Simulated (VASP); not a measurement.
# Cu2O: single point with PBEsol

Crystal: Cu2O.

```
Cu O
1.0
     4.05346    0.00000    0.00000
     0.00000    4.05346    0.00000
     0.00000    0.00000    4.39125
Cu O
4 2
Direct
  0.25000 0.25000 0.25000
  0.25000 0.75000 0.75000
  0.75000 0.75000 0.25000
  0.75000 0.25000 0.75000
  0.00000 0.00000 0.00000
  0.50000 0.50000 0.50000
```

This cell differs from its parent crystal: strain -0.040 along x and y, +0.040 along z.

```yaml
Program: VASP 6.6.1
Task: single point
Functional: PBEsol
Potentials_or_basis: VASP PAW PBE potentials, release 64 (Cu_sv_GW, O)
Cutoff: 820 eV
k_mesh: 8 × 8 × 8
Occupations: gaussian, width 0.05 eV
Spin: no spin polarisation
```

```json
{"Pressure": "4.9 GPa", "Band gap on the k mesh": "0.50 eV"}
```

Stress tensor (GPa, compression positive):
```
5.28 0.00 0.00
0.00 5.28 0.00
0.00 0.00 4.27
```

Levels at points of the mesh, in eV from the valence-band top:
| k point | band 41 | band 42 | band 43 | band 44 | band 45 | band 46 | band 47 | band 48 |
| --- | --- | --- | --- | --- | --- | --- | --- | --- |
| (0.00, 0.00, 0.00) | -1.76 | -0.24 | 0.00 | 0.00 | 0.50 | 0.58 | 1.21 | 7.46 |
| (0.50, 0.00, 0.00) | -1.39 | -1.39 | -0.58 | -0.58 | 2.33 | 2.33 | 4.08 | 4.08 |
| (0.50, 0.50, 0.00) | -1.42 | -1.42 | -0.74 | -0.74 | 1.74 | 1.74 | 3.90 | 3.90 |
| (0.00, 0.00, 0.50) | -1.41 | -1.41 | -0.44 | -0.44 | 2.26 | 2.26 | 4.09 | 4.09 |
| (0.50, 0.00, 0.50) | -1.41 | -1.41 | -0.85 | -0.85 | 1.83 | 1.83 | 3.84 | 3.84 |
| (0.50, 0.50, 0.50) | -1.14 | -0.71 | -0.71 | -0.64 | 1.85 | 2.36 | 2.36 | 4.91 |

It took 7.8 min on 1 thread of Intel(R) Xeon(R) Platinum 8488C (Sapphire Rapids), on a shared host, peak memory 0.58 GiB.

Caveat: the cell differs from its parent crystal (strain -0.040 along x and y, +0.040 along z); the cell stands under pressure; semilocal functionals underestimate gaps, and a narrow one can read as zero; the PAW data sets were made with another functional, which shifts forces and pressure a little. A k mesh can miss the band edges.
